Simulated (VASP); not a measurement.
## B2Se: relaxation of cell and atoms with PBE

Crystal: B2Se.

```xyz
9
Lattice="5.8484 0.0000 0.0000 -2.9242 5.0648 0.0000 0.0000 0.0000 3.4203" Properties=species:S:1:pos:R:3 pbc="T T T"
B     1.4972    0.0000    0.0000
B     2.1756    3.7682    0.0000
B    -0.7486    1.2966    0.0000
B     3.4447    0.0000    1.7101
B     1.2018    2.0816    1.7101
B    -1.7224    2.9832    1.7101
Se    0.0000    3.3766    0.0000
Se    2.9242    1.6883    0.0000
Se    0.0000    0.0000    1.7101
```

* Program: VASP 6.6.1
* Task: relaxation of cell and atoms
* Functional: PBE
* Potentials or basis: VASP PAW PBE potentials, release 64 (B, Se)
* Cutoff: 500 eV
* k mesh: 3 × 3 × 6
* Occupations: gaussian, width 0.1 eV
* Spin: no spin polarisation
* Dipole correction: no
* Further INCAR settings: ALGO = Normal; EDIFF = 1e-07; IBRION = 2; EDIFFG = -0.04; NSW = 90; ISIF = 3

| Property | Result |
| --- | --- |
| Relaxed volume | 15.26 Å³/atom |
| Relaxed cell | a = 7.164 Å, b = 7.164 Å, c = 3.089 Å, α = 90.00°, β = 90.00°, γ = 120.00° |
| Space group after relaxing (to 0.1 Å) | P-62m (No. 189) |
| Pressure after relaxing | 0.1 GPa |
| Largest force after relaxing | 0.027 eV/Å |
| Band gap on the k mesh | zero (bands 18 and 19 overlap by 1.03 eV) |

Forces in eV/Å, atoms in the order of the input:
```
B   -0.027  0.000  0.000
B    0.014  0.024  0.000
B    0.014 -0.024  0.000
B   -0.007  0.000  0.000
B    0.004  0.006  0.000
B    0.004 -0.006  0.000
Se   0.000  0.000  0.000
Se   0.000  0.000  0.000
Se   0.000  0.000  0.000
```

Final structure:
```
B Se
1.0
     7.16393    0.00000    0.00000
    -3.58196    6.20414    0.00000
     0.00000    0.00000    3.08909
B Se
6 3
Cartesian
  2.6848 0.0000 0.0000
  2.2396 3.8791 0.0000
  5.8215 2.3251 0.0000
  -1.4834 6.2041 1.5445
  2.5327 4.3867 1.5445
  -1.0493 1.8174 1.5445
  0.0000 4.1361 0.0000
  3.5820 2.0680 0.0000
  0.0000 0.0000 1.5445
```

Levels at points of the mesh, in eV from the Fermi level:
| k point | band 14 | band 15 | band 16 | band 17 | band 18 | band 19 | band 20 | band 21 | band 22 | band 23 |
| --- | --- | --- | --- | --- | --- | --- | --- | --- | --- | --- |
| (0.00, 0.00, 0.00) | -1.31 | -1.31 | -0.35 | -0.24 | -0.24 | -0.05 | 0.45 | 0.59 | 1.87 | 3.24 |
| (0.00, 0.00, 0.50) | -4.45 | -3.38 | -2.80 | -2.33 | -2.33 | 0.25 | 0.25 | 2.09 | 2.54 | 2.54 |

Run time: 21 min on 1 thread of Intel Xeon 8481C (shared host), peak memory 0.26 GiB.

Caveat: the k points lie up to 0.34 Å⁻¹ apart in the final cell, too coarse for converged energies and pressures of a metal; the volume moved by over 15 % at a fixed basis, so the end points are rough.
